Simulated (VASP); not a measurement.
# Fe (Fm-3m) in VASP: notebook

The runs below take Fe through relaxation of cell and atoms, single point, with LDA.

Everything below comes from runs of VASP 6.6.1. Logs are shortened: lines on timing, memory, paths and dates and some standing lists are left out, and cuts for length are marked.

## 1. The cell of the first run

It takes space group Fm-3m (No. 225, cubic). The conventional cell has a = 3.612 Å, b = 3.612 Å, c = 3.612 Å, α = 90.00°, β = 90.00°, γ = 90.00°. Within 3.4 Å of Fe (site symmetry m-3m) lie 12 Fe at 2.55 Å.

## 2. Relaxation of cell and atoms, LDA, collinear spin, ferromagnetic start

The input, INCAR:

```
  PREC = Accurate
  ENCUT = 600
  EDIFF = 1E-7
  ISMEAR = -1
  SIGMA = 0.05
  LREAL = False
  LASPH = True
  NELM = 150
  ALGO = Normal
  ISIF = 3
  LWAVE = False
  LCHARG = False
  ISPIN = 2
  MAGMOM = 2.5
  LORBIT = 11
  LMAXMIX = 4
  GGA = CA
  IBRION = 2
  NSW = 80
  EDIFFG = -0.01
```

The input, KPOINTS:

```
Automatic mesh
0
Gamma
  15 15 15
```

The input, POSCAR:

```
Fe
1.0
    0.0000000000      1.8057818448      1.8057818448
    1.8057818448      0.0000000000      1.8057818448
    1.8057818448      1.8057818448      0.0000000000
Fe
1
Direct
    0.0000000000      0.0000000000      0.0000000000
```

Potentials or basis: VASP PAW LDA potentials, release 64 (Fe).

Run with:

```
> cat potpaw_LDA.64/Fe/POTCAR > POTCAR
> mpirun -np 1 vasp_std > vasp.out
```

OUTCAR:

```text
PREC = Accurate
   ENCUT = 600
   EDIFF = 1E-7
   ISMEAR = -1
   LREAL = False
   LASPH = True
   NELM = 150
   ISIF = 3
   ISPIN = 2
   LORBIT = 11
   GGA = CA
   IBRION = 2
   NSW = 80
   EDIFFG = -0.01

 ion  position               nearest neighbor table
   1  0.000  0.000  0.000-

  LATTYP: Found a face centered cubic cell.
 ALAT       =     3.6115636896

  Lattice vectors:

 A1 = (   0.0000000000,   1.8057818448,   1.8057818448)
 A2 = (   1.8057818448,   0.0000000000,   1.8057818448)
 A3 = (   1.8057818448,   1.8057818448,   0.0000000000)

Analysis of symmetry for initial positions (statically):
=====================================================================
 Subroutine PRICEL returns:
 Original cell was already a primitive cell.

 Routine SETGRP: Setting up the symmetry group for a
 face centered cubic supercell.

 Subroutine GETGRP returns: Found 48 space group operations
 (whereof 48 operations were pure point group operations)
 out of a pool of 48 trial point group operations.

The static configuration has the point symmetry O_h .

Analysis of symmetry for dynamics (positions and initial velocities):
=====================================================================
 Subroutine PRICEL returns:
 Original cell was already a primitive cell.

 Routine SETGRP: Setting up the symmetry group for a
 face centered cubic supercell.

 Subroutine GETGRP returns: Found 48 space group operations
 (whereof 48 operations were pure point group operations)
 out of a pool of 48 trial point group operations.

The dynamic configuration has the point symmetry O_h .

Analysis of structural, dynamic, and magnetic symmetry:
=====================================================================
 Subroutine PRICEL returns:
 Original cell was already a primitive cell.

 Routine SETGRP: Setting up the symmetry group for a
 face centered cubic supercell.

 Subroutine GETGRP returns: Found 48 space group operations
 (whereof 48 operations were pure point group operations)
 out of a pool of 48 trial point group operations.

The overall configuration has the point symmetry O_h .

 Subroutine INISYM returns: Found 48 space group operations
 (whereof 48 operations are pure point group operations),
 and found     1 'primitive' translations

----------------------------------------------------------------------------------------

                                     Primitive cell

  volume of cell :      11.7768

  direct lattice vectors                    reciprocal lattice vectors
     0.000000000  1.805781845  1.805781845    -0.276888375  0.276888375  0.276888375
     1.805781845  0.000000000  1.805781845     0.276888375 -0.276888375  0.276888375
     1.805781845  1.805781845  0.000000000     0.276888375  0.276888375 -0.276888375

  length of vectors
     2.553761176  2.553761176  2.553761176     0.479584733  0.479584733  0.479584733

  position of ions in fractional coordinates (direct lattice)
     0.000000000  0.000000000  0.000000000

  ion indices of the primitive-cell ions
   primitive index   ion index
                 1           1

----------------------------------------------------------------------------------------

 KPOINTS: Automatic mesh

Automatic generation of k-mesh.
 Grid dimensions read from file:
 generate k-points for:   15   15   15

 Generating k-lattice:

  Cartesian coordinates                     Fractional coordinates (reciprocal lattice)
    -0.018459225  0.018459225  0.018459225     0.066666667  0.000000000  0.000000000
     0.018459225 -0.018459225  0.018459225     0.000000000  0.066666667  0.000000000
     0.018459225  0.018459225 -0.018459225     0.000000000  0.000000000  0.066666667

  Length of vectors
     0.031972316  0.031972316  0.031972316

  Shift w.r.t. Gamma in fractional coordinates (k-lattice)
     0.000000000  0.000000000  0.000000000

 Subroutine IBZKPT returns following result:
 ===========================================

 Found    120 irreducible k-points:

 Following reciprocal coordinates:
            Coordinates               Weight
  0.000000  0.000000  0.000000      1.000000
  0.066667  0.000000  0.000000      8.000000
  0.133333  0.000000  0.000000      8.000000
  0.200000  0.000000  0.000000      8.000000
  0.266667  0.000000  0.000000      8.000000
  0.333333  0.000000  0.000000      8.000000
[... 16 lines left out ...]
  0.133333  0.133333  0.000000      6.000000
  0.200000  0.133333  0.000000     24.000000
 [... further k-points ...]
   k-points           NKPTS =    120   k-points in BZ     NKDIM =    120   number of bands    NBANDS=      9
   number of dos      NEDOS =    301   number of ions     NIONS =      1
   total plane-waves  NPLWV =   8000
   dimension x,y,z NGX =    20 NGY =   20 NGZ =   20
   dimension x,y,z NGXF=    40 NGYF=   40 NGZF=   40
   ions per type =               1
   NGX,Y,Z   is equivalent  to a cutoff of  13.02, 13.02, 13.02 a.u.
[... 54 lines left out ...]
  ---------------------------------------------------
  ext. energy  EPLUGINS =         0.00000000
  ---------------------------------------------------
  free energy    TOTEN  =        -8.98570440 eV

  energy without entropy =       -8.96914528  energy(sigma->0) =       -8.97742484

------------------------ aborting loop because EDIFF is reached ----------------------------------------

  FORCE on cell =-STRESS in cart. coord.  units (eV):
  Direction    XX          YY          ZZ          XY          YZ          ZX
  --------------------------------------------------------------------------------------
  -------------------------------------------------------------------------------------
  Total       -2.6851154     -2.6851154     -2.6851154     -0.0000000      0.0000000      0.0000000
  in kB     -365.2983398   -365.2983398   -365.2983398     -0.0000000      0.0000000      0.0000000
  external PRESSURE =    -365.2983398 kB  Pullay stress =       0.0000000 kB

 VOLUME and BASIS-vectors are now :
 -----------------------------------------------------------------------------
  energy-cutoff  :      600.00
  volume of cell :       11.78
      direct lattice vectors                 reciprocal lattice vectors
     0.000000000  1.805781845  1.805781845    -0.276888375  0.276888375  0.276888375
     1.805781845  0.000000000  1.805781845     0.276888375 -0.276888375  0.276888375
     1.805781845  1.805781845  0.000000000     0.276888375  0.276888375 -0.276888375
[... 7 lines left out ...]
  FREE ENERGIE OF THE ION-ELECTRON SYSTEM (eV)
  ---------------------------------------------------
  free  energy   TOTEN  =        -8.9857043991 eV

  energy  without entropy=       -8.9691452771  energy(sigma->0) =       -8.97742484

--------------------------------------- Ionic step        2  -------------------------------------------

 number of electron       8.0000002 magnetization       0.0058804

 number of electron       8.0000002 magnetization      -0.0000370

 E-fermi :  10.2801     XC(G=0): -15.7126

 val. band max:       10.2784783619   @ k =   0.0667   0.0667   0.0000
 cond. band min:      10.3199426337   @ k =   0.1333   0.0667   0.0000
 fundamental gap:      0.0414642718
 Fermi energy:        10.2801194140

 spin component 1

 k-point     1 :       0.0000    0.0000    0.0000
  band No.  band energies     occupation
      1      -0.0214      1.00000
      2       7.8456      1.00000
      3       7.8456      1.00000
      4       7.8456      1.00000
      5      10.2140      0.78947
      6      10.2140      0.78947
      7      35.9405      0.00000
      8      43.4820      0.00000
      9      43.4820      0.00000

 k-point     2 :       0.0667    0.0000    0.0000
  band No.  band energies     occupation
      1       0.2180      1.00000
      2       7.7379      1.00000
      3       7.9274      1.00000
      4       7.9274      1.00000
      5      10.1701      0.90026
      6      10.1701      0.90026
      7      35.9404      0.00000
      8      41.3043      0.00000
      9      43.4563      0.00000
[... 732 lines left out ...]
  FREE ENERGIE OF THE ION-ELECTRON SYSTEM (eV)
  ---------------------------------------------------
  free  energy   TOTEN  =        -9.3347231109 eV

  energy  without entropy=       -9.3233727103  energy(sigma->0) =       -9.32904791

--------------------------------------- Ionic step        7  -------------------------------------------

 number of electron       7.9999996 magnetization       0.0000022

 number of electron       7.9999996 magnetization      -0.0000030

 Free energy of the ion-electron system (eV)
  ---------------------------------------------------
  ext. energy  EPLUGINS =         0.00000000
  ---------------------------------------------------
  free energy    TOTEN  =        -9.33493121 eV

  energy without entropy =       -9.32365422  energy(sigma->0) =       -9.32929271

 E-fermi :   7.3964     XC(G=0): -14.4312

 val. band max:        7.3900141423   @ k =   0.0667   0.0667   0.0000
 cond. band min:       7.4016152523   @ k =  -0.2667   0.0667   0.0000
 fundamental gap:      0.0116011100
 Fermi energy:         7.3964491566

 spin component 1

 k-point     1 :       0.0000    0.0000    0.0000
  band No.  band energies     occupation
      1      -1.7282      1.00000
      2       5.6118      1.00000
      3       5.6118      1.00000
      4       5.6118      1.00000
      5       7.3425      0.74642
      6       7.3425      0.74642
      7      31.3660      0.00000
      8      37.2473      0.00000
      9      37.2473      0.00000

 k-point     2 :       0.0667    0.0000    0.0000
  band No.  band energies     occupation
      1      -1.5284      1.00000
      2       5.5339      1.00000
      3       5.6725      1.00000
      4       5.6725      1.00000
      5       7.3127      0.84230
      6       7.3127      0.84230
      7      31.1996      0.00000
      8      35.2225      0.00000
      9      37.0763      0.00000
[... 578 lines left out ...]
 POSITION                                       TOTAL-FORCE (eV/Angst)
 -----------------------------------------------------------------------------------
      0.00000      0.00000      0.00000         0.000000      0.000000      0.000000
 -----------------------------------------------------------------------------------
    total drift:                                0.000000     -0.000000      0.000000

  FREE ENERGIE OF THE ION-ELECTRON SYSTEM (eV)
  ---------------------------------------------------
  free  energy   TOTEN  =        -9.3349312110 eV

  energy  without entropy=       -9.3236542167  energy(sigma->0) =       -9.32929271

 reached required accuracy - stopping structural energy minimisation

 total charge

# of ion       s       p       d       tot
------------------------------------------
    1        0.571   0.694   6.415   7.680

 magnetization (x)

# of ion       s       p       d       tot
------------------------------------------
    1       -0.000  -0.000   0.000   0.000
```

It took 53 s on 1 thread of Intel Xeon 6975P-C (Granite Rapids), shared host; peak memory 0.15 GiB.

What came out:

```
Free energy                                           : -9.3349 eV
Relaxed volume                                        : 9.59 Å³/atom
Relaxed cell                                          : a = 2.385 Å, b = 2.385 Å, c = 2.385 Å, α = 60.00°, β = 60.00°, γ = 60.00°
Space group after relaxing (to 0.05 Å)                : Fm-3m (No. 225)
Energy gained by relaxing                             : 349.2 meV/atom
Ionic steps                                           : 7
Pressure after relaxing                               : 0.0 GPa
Band gap on the k mesh                                : zero (filled and empty bands overlap)
Net moment                                            : 0.00 μB per cell
Valence electrons inside the program's atomic spheres : Fe 7.68
```

The path:
| step | energy change (eV) | largest force (eV/Å) | pressure (GPa) | volume (Å³) |
| --- | --- | --- | --- | --- |
| 1 | 0.0000 | 0.0000 | -36.53 | 11.78 |
| 2 | 0.2002 | 0.0000 | 117.36 | 7.77 |
| 3 | -0.3489 | 0.0000 | -1.95 | 9.64 |
| 4 | -0.3492 | 0.0000 | -0.53 | 9.60 |
| 5 | -0.3492 | 0.0000 | 0.92 | 9.56 |
| 6 | -0.3490 | 0.0000 | -1.47 | 9.63 |
| 7 | -0.3492 | 0.0000 | 0.01 | 9.59 |

Final structure:
```
CELL_PARAMETERS angstrom
0.00000 1.68618 1.68618
1.68618 0.00000 1.68618
1.68618 1.68618 0.00000
ATOMIC_POSITIONS crystal
Fe 0.00000 0.00000 0.00000
```

Caveat: the starting moments collapsed, and a magnetic state may lie lower; the volume moved by over 15 % at a fixed basis, so the end points are rough.

## 3. Single point, LDA, collinear spin, ferromagnetic start

This run uses another cell than the first one, of 9.60 Å³/atom, 0.815 times its volume.

The input, INCAR:

```
PREC     = Accurate       # precision mode
ENCUT    = 520            # plane-wave cutoff, eV
EDIFF    = 1E-6           # SCF threshold, eV
ISMEAR   = -1             # smearing method
SIGMA    = 0.05           # smearing width, eV
LREAL    = F              # projectors in reciprocal space
LASPH    = T              # aspherical terms in the spheres
NELM     = 150            # most SCF steps
ALGO     = Normal         # electronic algorithm
ISIF     = 2              # what is computed and relaxed
LWAVE    = F              # write WAVECAR
LCHARG   = F              # write CHGCAR
ISPIN    = 2              # spin polarisation
MAGMOM   = 2.5            # initial moments
LORBIT   = 11             # projections on sites
LMAXMIX  = 4              # l up to which the mixer works
GGA      = CA             # functional
NBANDS   = 14             # bands
```

The input, KPOINTS:

```
Automatic mesh
0
Gamma
  26 26 26
```

The input, POSCAR:

```
Fe
1.0
    0.0000000000      1.6867395890      1.6867395890
    1.6867395890      0.0000000000      1.6867395890
    1.6867395890      1.6867395890      0.0000000000
Fe
1
Direct
    0.0000000000      0.0000000000      0.0000000000
```

Potentials or basis: VASP PAW LDA potentials, release 64 (Fe).

Run with:

```
> cat potpaw_LDA.64/Fe/POTCAR > POTCAR
> mpirun -np 1 vasp_std > vasp.out
```

Run time: 100 s. Hardware: 1 thread of Intel Xeon 6975P-C (Granite Rapids), shared host; peak memory 0.2 GiB.

It converged, with:

```
Free energy                                           : -9.3313 eV
Pressure                                              : -0.3 GPa
Band gap on the k mesh                                : zero (filled and empty bands overlap)
Net moment                                            : 0.00 μB per cell
Valence electrons inside the program's atomic spheres : Fe 7.68
```

Levels at points of the mesh, in eV from the Fermi level:
Spin up:
```
           k point  band 1  band 2  band 3  band 4  band 5  band 6  band 7  band 8
(0.00, 0.00, 0.00)   -9.15   -1.81   -1.81   -1.81   -0.08   -0.08   23.93   29.80
(0.50, 0.00, 0.00)   -5.24   -1.91   -1.91    0.27    1.10    1.10    9.01   22.48
(0.50, 0.50, 0.00)   -5.40   -4.63    1.07    1.40    1.40    3.49   12.54   16.93
```
Spin down:
```csv
k point,band 1,band 2,band 3,band 4,band 5,band 6,band 7,band 8,band 9
"(0.00, 0.00, 0.00)",-9.15,-1.81,-1.81,-1.81,-0.08,-0.08,23.93,29.80,29.80
"(0.50, 0.00, 0.00)",-5.24,-1.91,-1.91,0.27,1.10,1.10,9.01,22.48,28.14
"(0.50, 0.50, 0.00)",-5.40,-4.63,1.07,1.40,1.40,3.49,12.54,16.93,16.93
```

Caveat: the starting moments collapsed, and a magnetic state may lie lower.

## 4. Single point, LDA

This run uses another cell than the first one, of 9.61 Å³/atom, 0.816 times its volume.

The input, INCAR:

```
SYSTEM = Fe
PREC = Accurate
ENCUT = 520
EDIFF = 1E-7
ISMEAR = -1
SIGMA = 0.1
LREAL = .False.
LASPH = .True.
NELM = 80
ALGO = Normal
ISIF = 2
LWAVE = .False.
LCHARG = .True.
GGA = CA
LELF = .True.
LVHAR = .True.
NBANDS = 10
```

The input, KPOINTS:

```
Automatic mesh
0
Gamma
  15 15 15
  0 0 0
```

The input, POSCAR:

```
Fe
1.0
    0.0000000000      1.6874902469      1.6874902469
    1.6874902469      0.0000000000      1.6874902469
    1.6874902469      1.6874902469      0.0000000000
Fe
1
Direct
    0.0000000000      0.0000000000      0.0000000000
```

Run with:

```
> cat potpaw_LDA.64/Fe/POTCAR > POTCAR
> mpirun -np 1 vasp_std > vasp.out
```

It took 20 s on 1 thread of AMD EPYC 7R13, shared host; peak memory 0.09 GiB.

It converged, with:

| Item | Value |
| --- | --- |
| Free energy | -9.3520 eV |
| Pressure | -0.3 GPa |
| Band gap on the k mesh | zero (band 4 reaches 8.75 eV, above the bottom of band 5 at 6.48 eV) |

Levels at points of the mesh, in eV from the Fermi level:
```csv
k point,band 1,band 2,band 3,band 4,band 5,band 6,band 7,band 8,band 9
"(0.00, 0.00, 0.00)",-9.14,-1.80,-1.80,-1.80,-0.07,-0.07,23.92,29.79,29.79
```

Caveat: the run has no spin polarisation.

## 5. Single point, LDA (volume scaled by 0.88)

The input, INCAR:

```
SYSTEM = Fe
ALGO = Normal
EDIFF = 1E-7
ENCUT = 520
ISIF = 2
ISMEAR = -1
LASPH = .TRUE.
LCHARG = .FALSE.
LREAL = .FALSE.
LWAVE = .FALSE.
NBANDS = 10
NELM = 60
PREC = Accurate
SIGMA = 0.1
```

The input, KPOINTS:

```
k-points
0
G
  18 18 18
  0 0 0
```

The input, POSCAR:

```
Fe
1.0
    0.0000000000      1.6170948555      1.6170948555
    1.6170948555      0.0000000000      1.6170948555
    1.6170948555      1.6170948555      0.0000000000
Fe
1
Direct
    0.0000000000      0.0000000000      0.0000000000
```

Run with:

```
> cat potpaw_LDA.64/Fe/POTCAR > POTCAR
> mpirun -np 1 vasp_std > vasp.out
```

It took 35 s on 1 thread of AMD EPYC 7R13, shared host; peak memory 0.1 GiB.

It converged, with:

| Quantity | Value |
| --- | --- |
| Free energy | -9.1652 eV |
| Pressure | 58.3 GPa |
| Band gap on the k mesh | zero (band 4 reaches 10.78 eV, above the bottom of band 5 at 8.14 eV) |

Levels at points of the mesh, in eV from the Fermi level:
| k point | band 1 | band 2 | band 3 | band 4 | band 5 | band 6 | band 7 | band 8 | band 9 |
| --- | --- | --- | --- | --- | --- | --- | --- | --- | --- |
| (0.00, 0.00, 0.00) | -9.86 | -2.17 | -2.17 | -2.17 | -0.08 | -0.08 | 24.96 | 31.81 | 31.81 |
| (0.50, 0.00, 0.00) | -6.07 | -2.31 | -2.31 | 0.36 | 1.34 | 1.34 | 10.50 | 23.44 | 30.69 |
| (0.50, 0.50, 0.00) | -6.43 | -5.54 | 1.31 | 1.71 | 1.71 | 3.97 | 14.14 | 18.48 | 18.48 |

Caveat: the cell differs from its parent crystal (volume scaled by 0.88); the run has no spin polarisation. Spin polarisation is off, so any magnetic state and its effect on volume and gap are missing.
